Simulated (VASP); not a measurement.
A run of VASP 6.6.1 is set up as follows.

File INCAR:

```
SYSTEM = AlGa3N4
PREC     = Accurate       ! precision mode
ENCUT    = 520            ! plane-wave cutoff, eV
EDIFF    = 1E-7           ! SCF threshold, eV
ISMEAR   = 0              ! smearing method
SIGMA    = 0.05           ! smearing width, eV
LREAL    = .FALSE.        ! projectors in reciprocal space
LASPH    = .TRUE.         ! aspherical terms in the spheres
NELM     = 60             ! most SCF steps
ALGO     = Normal         ! electronic algorithm
ISIF     = 2              ! what is computed and relaxed
LWAVE    = .FALSE.        ! write WAVECAR
LCHARG   = .FALSE.        ! write CHGCAR
NBANDS   = 41             ! bands
```

The input KPOINTS:

```
regular mesh
0
G
  6 6 6
  0 0 0
```

POSCAR

```
AlGa3N4
1.0
    4.6522963993      0.0710099401      0.0710099401
    0.0710099401      4.6522963993      0.0710099401
    0.0710099401      0.0710099401      4.6522963993
Al Ga N
1 3 4
Direct
    0.0000000000      0.0000000000      0.0000000000
    0.5000000000      0.5000000000      0.0000000000
    0.5000000000      0.0000000000      0.5000000000
    0.0000000000      0.5000000000      0.5000000000
    0.7548078379      0.7548078379      0.2451921621
    0.7548078379      0.2451921621      0.7548078379
    0.2451921621      0.7548078379      0.7548078379
    0.2451921621      0.2451921621      0.2451921621
```

Potentials or basis: VASP PAW LDA potentials, release 64 (Al, Ga_d, N).

The run is started by

```console
$ cat potpaw_LDA.64/Al/POTCAR potpaw_LDA.64/Ga_d/POTCAR potpaw_LDA.64/N/POTCAR > POTCAR
$ mpirun -np 1 vasp_std > vasp.out
```

Problem. Estimate the largest force.

Solution. 0.120 eV/Å.

Problem. What does it give for the band gap on the k mesh?

Solution. 1.45 eV.

Stress tensor (GPa, compression positive):
```
-21.07  -3.91  -3.91
 -3.91 -21.07  -3.91
 -3.91  -3.91 -21.07
```

Caveat: the cell stands under tension.

Cost: a run of the LDA single point behind this (8 atoms in its input) took 96 s of wall time on one MPI rank of AMD EPYC 9R45 (Zen 5). The host was shared with other jobs, which can slow a run.
